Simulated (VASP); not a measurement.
A run of VASP 6.6.1 is set up as follows.

INCAR

```
  ALGO = Normal
  DIPOL = 0.5 0.5 0.377
  EDIFF = 1E-6
  ENCUT = 400
  GGA = PE
  GGA_COMPAT = False
  IDIPOL = 3
  ISIF = 2
  ISMEAR = 0
  IVDW = 12
  LASPH = True
  LCHARG = False
  LDIPOL = True
  LREAL = False
  LWAVE = False
  NBANDS = 16
  NELM = 120
  NELMDL = -8
  PREC = Accurate
  SIGMA = 0.05
```

KPOINTS

```
k-points
0
Gamma
  9 9 1
```

Contents of POSCAR:

```
AlAs
1.0
    4.0381638196      0.0000000000      0.0000000000
   -2.0190819098      3.4971524524      0.0000000000
    0.0000000000      0.0000000000     18.4172774201
Al As
2 2
Direct
    0.3333333333      0.6666666667      0.2692384220
    1.1111111111      0.4444444444      0.5096995178
    0.6666666667      0.3333333333      0.2443357885
    0.7777777778      0.7777777778      0.4847968843
```

Potentials or basis: VASP PAW PBE potentials, release 64 (Al, As).

Launch:

```bash
$ cat potpaw_PBE.64/Al/POTCAR potpaw_PBE.64/As/POTCAR > POTCAR
$ mpirun -np 1 vasp_std > vasp.out
```

Question: What does it give for the largest force?

Answer: 0.114 eV/Å.

Question: What does it give for the band gap on the k mesh?

Answer: 0.98 eV (least direct gap 1.19 eV).

Question: Predict the dispersion energy per atom.

Answer: -0.172 eV.

Forces in eV/Å, atoms in the order of the input:
```
Al   0.016  0.020  0.111
Al  -0.007 -0.021 -0.028
As   0.003 -0.033  0.020
As  -0.012  0.034 -0.103
```

Caveat: the cell differs from its parent crystal (layers slid over each other).

Run time: the PBE+D3(BJ) single point behind this (4 atoms in its input) took 4.3 min of wall time on one MPI rank of Intel Xeon 8481C. The host was shared with other jobs, which can slow a run.
